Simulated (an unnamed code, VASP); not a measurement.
MgCd2SO2 in VASP and in the unnamed code

```
Mg Cd S O
1.0
     4.23818    0.00000    0.00000
    -2.11909    3.67037    0.00000
     0.00000    0.00000    6.70440
Mg Cd S O
1 2 1 2
Direct
  0.00000 0.00000 0.00000
  0.33333 0.66667 0.74617
  0.66667 0.33333 0.25383
  0.00000 0.00000 0.50000
  0.00000 0.00000 0.71289
  0.00000 0.00000 0.28711
```

Alike in both runs: task relaxation of cell and atoms; functional PBE; k mesh 6 × 6 × 4; occupations gaussian, width 0.1 eV; no spin polarisation.

|  | VASP | unnamed code |
| --- | --- | --- |
| version | VASP 6.6.1 | unnamed code |
| potentials or method | VASP PAW PBE potentials, release 64 (Mg, Cd, S, O) | scalar-relativistic, plane waves, PAW |
| plane-wave cutoff (eV) | 600 | 420 |
| valence electrons in the cell | 44 | 68 |

```tsv
	VASP	unnamed code	unnamed code less VASP
gap on the k mesh at the Fermi level, each at its own relaxed structure (eV)	none	none	-
relaxed volume (Å³/atom)	17.78	17.85	+0.069
relaxed length of the cell vector where the two differ most in proportion (Å)	9.539	9.780	+0.2415
```

A gap of «none» marks a metal or a gap that the smearing closes. VASP's potentials hold 44 valence electrons a cell and the unnamed code's 68, so a difference there can come from the potentials and not from the codes.

How long it took:

|  | VASP | unnamed code |
| --- | --- | --- |
| wall time | not given | 6.3 min |
| run on | 1 core | 1 thread |
| processor | Intel Xeon 8259CL | Intel Xeon at 2.5 GHz (Skylake/Cascade Lake) |
| launch command | `mpirun -np 1 vasp_std > vasp.out` | `dft run input.yaml --threads 1 --pin off --max-ram 2560MiB --backend cpu --events-out ev --progress --plain --runs-dir out` |

Each run was timed once on a shared host, so it is rough. The unnamed code's time covers its whole relaxation, of 26 steps. The unnamed code was a development build.
